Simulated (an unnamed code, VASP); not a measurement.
# BeTe: VASP beside the unnamed code

```
Be Te
1.0
     0.07868    2.82245    2.82245
     2.82245    0.07868    2.82245
     2.82245    2.82245    0.07868
Be Te
1 1
Direct
  0.00168 0.00168 0.00168
  0.24832 0.24832 0.24832
```

Change from the starting cell: epitaxial_111 strain -3.0%.

Alike in both runs: task single point; functional r2SCAN; k mesh 8 × 8 × 8; non-collinear spin, spin-orbit coupling.

|  | VASP | unnamed code |
| --- | --- | --- |
| version | VASP 6.6.1 | unnamed code |
| potentials or method | VASP PAW PBE potentials, release 64 (Be, Te) | plane waves, PAW |
| plane-wave cutoff (eV) | 520 | 500 |
| occupations | gaussian, width 0.01 eV | fixed |
| valence electrons in the cell | 8 | 18 |

The unnamed code gave:

- pressure (GPa): 3.3
- traceless stress, the component that is largest in VASP (GPa): -1.63

What did VASP give for the same quantities?

Pressure (GPa): 3.5; traceless stress, the component that is largest in VASP (GPa): -1.63.

VASP's potentials were made for PBE, not for r2SCAN. VASP's potentials hold 8 valence electrons a cell and the unnamed code's 18, so a difference there can come from the potentials and not from the codes.

How long it took:

|  | VASP | unnamed code |
| --- | --- | --- |
| wall time | not given | 14 s |
| run on | 1 core | 2 threads |
| processor | Intel Xeon Platinum 8488C (Sapphire Rapids) | AMD EPYC 7R13 (Zen 3) |
| GPUs | none | 1 NVIDIA H100 GPU |
| launch command | `mpirun -np 1 vasp_ncl > vasp.out` | not recorded |

Each time is that of a single run on a shared host, so it is rough. A time includes anything else that the run computed. The unnamed code was a development build.
